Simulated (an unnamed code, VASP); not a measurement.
Two plane-wave programs on NiO2

```
Ni O
1.0
     2.79878    0.00000    0.00000
    -1.39939    2.42382    0.00000
     0.00000    0.00000    4.61827
Ni O
1 2
Direct
  0.00159 0.02089 0.48715
  0.66008 0.27293 0.72471
  0.38274 0.72284 0.31589
```

Alike in both runs: task single point; functional PBEsol; k mesh 6 × 6 × 4; collinear spin; Hubbard terms Ni d U = 2.0 eV.

```csv
,VASP,unnamed code
version,VASP 6.6.1,unnamed code
potentials or method,"VASP PAW PBE potentials, release 64 (Ni, O)","plane waves, PAW"
plane-wave cutoff (eV),520,420
occupations,"methfessel-paxton of order 1, width 0.1 eV","cold, width 0.1 eV"
valence electrons in the cell,22,30
```

VASP gave:

- gap on the k mesh at the Fermi level (eV): 0.65
- pressure (GPa): 1.9
- traceless stress, the component that is largest in VASP (GPa): 15.95
- net moment per atom (μB): 0.00

What did the unnamed code give for the same quantities?

gap on the k mesh at the Fermi level (eV): 0.70; pressure (GPa): 4.6; traceless stress, the component that is largest in VASP (GPa): 16.68; net moment per atom (μB): 0.00.

VASP's potentials were made for PBE, not for PBEsol. The programs project onto different local orbitals, so the same U acts differently, and such runs can settle in different states. VASP's potentials hold 22 valence electrons a cell and the unnamed code's 30, so a difference there can come from the potentials and not from the codes. The unnamed code's warnings: seeded moment not kept, stability check not made.

The k mesh is coarse, so the values compare programs but aren't converged.
